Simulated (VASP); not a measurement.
A run of VASP 6.6.1:

Contents of INCAR:

```
PREC     = Accurate       # precision mode
ENCUT    = 1000           # plane-wave cutoff, eV
EDIFF    = 1E-6           # SCF threshold, eV
ISMEAR   = -1             # smearing method
SIGMA    = 0.02           # smearing width, eV
LREAL    = Auto         
LASPH    = T              # aspherical terms in the spheres
NELM     = 120            # most SCF steps
ALGO     = Normal         # electronic algorithm
ISIF     = 2              # what is computed and relaxed
LWAVE    = F              # write WAVECAR
LCHARG   = T              # write CHGCAR
GGA      = PE             # functional
IVDW     = 12             # dispersion correction
LELF     = T              # ELF
LVHAR    = T            
NBANDS   = 82             # bands
GGA_COMPAT= F
```

File KPOINTS:

```
Automatic mesh
0
Gamma
  1 1 1
```

POSCAR

```
CO2
1.0
    8.8211610000      0.0000000000      0.0000000000
    0.0000000000      8.8211610000      0.0000000000
    0.0000000000      0.0000000000      8.8211610000
C O
8 16
Direct
    0.1256977398      1.0031786065      0.8573361262
   -0.0303474792      0.6411174221      0.7443691369
    0.7466477485      0.2574150954      0.7021751445
    0.4432749839      0.0464111243      0.6045916178
    0.4867726595      0.8196993570      0.0800348163
    0.0184329478      0.0407996181      0.3479133869
    0.7382134846      0.2021389248      0.1149508551
    0.3153666507      0.5483178461      0.5505057668
    0.1282824336      1.0794044004      0.9620162244
    0.1483591559      0.9299796251      0.7468518033
   -0.0146692709      0.6138761100      0.8725722158
   -0.0367865409      0.6462187914      0.6119489260
    0.6753192692      0.3624692940      0.7344044622
    0.8105735742      0.1376802895      0.6812481940
    0.4791206056      0.0709997244      0.7289289925
    0.3861623204      0.0212216963      0.4848001301
    0.3694638382      0.7714177306      0.0412077276
    0.6021656333      0.8787845500      0.1138625630
    0.0489277999     -0.0869840149      0.3601226641
   -0.0159842905      0.1668261128      0.3547378854
    0.6658760678      0.2103464612      0.2220682742
    0.8075467617      0.1682658326      0.0073573082
    0.3253880073      0.6566482575      0.4750508465
    0.3200145650      0.4356796118      0.6210633725
```

Potentials or basis: VASP PAW PBE potentials, release 64 (C_h, O_h).

Launch:

```console
$ cat potpaw_PBE.64/C_h/POTCAR potpaw_PBE.64/O_h/POTCAR > POTCAR
$ mpirun -np 1 vasp_gam > vasp.out
```

Hardware: 1 thread of Intel(R) Xeon(R) Platinum 8259CL CPU @ 2.50GHz (Skylake/Cascade Lake) (shared host).

**Question.** Estimate the wall time of this run.

**Answer.** It took 5.1 min on 1 thread of Intel(R) Xeon(R) Platinum 8259CL CPU @ 2.50GHz (Skylake/Cascade Lake), on a shared host, peak memory 1.4 GiB. Counts: scf iterations 19, k points 1.
